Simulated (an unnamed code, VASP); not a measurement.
## NaHF2: VASP beside the unnamed code

```
CELL_PARAMETERS angstrom
1.73763 1.00322 4.60764
-1.73763 1.00322 4.60764
0.00000 -2.00644 4.60764
ATOMIC_POSITIONS crystal
Na 0.00000 0.00000 0.00000
H 0.50000 0.50000 0.50000
F 0.41726 0.41726 0.41726
F 0.58274 0.58274 0.58274
```

Alike in both runs: task single point; functional r2SCAN; k mesh 9 × 9 × 9; occupations gaussian, width 0.02 eV; no spin polarisation.

|  | VASP | unnamed code |
| --- | --- | --- |
| version | VASP 6.6.1 | unnamed code |
| potentials or method | VASP PAW PBE potentials, release 64 (Na_sv, H, F), cutoff 970 eV | scalar-relativistic, plane waves, PAW |
| valence electrons in the cell | 24 | 24 |

VASP gave:

| Quantity | Value |
| --- | --- |
| gap on the k mesh at the Fermi level (eV) | 7.68 |
| least direct gap on the mesh (eV) | 7.78 |
| pressure (GPa) | -1.7 |
| traceless stress, the component that is largest in VASP (GPa) | -0.56 |
| rms of the force components (eV/Å) | 0.034 |

What did the unnamed code give for the same quantities?

gap on the k mesh at the Fermi level (eV): 7.69; least direct gap on the mesh (eV): 7.77; pressure (GPa): -1.6; traceless stress, the component that is largest in VASP (GPa): -0.99; rms of the force components (eV/Å): 0.061.

VASP's potentials were made for PBE, not for r2SCAN. Atom by atom the forces differ by 0.027 eV/Å (rms over components). The functional is the same, so the differences come from potentials, cutoffs and numerics.
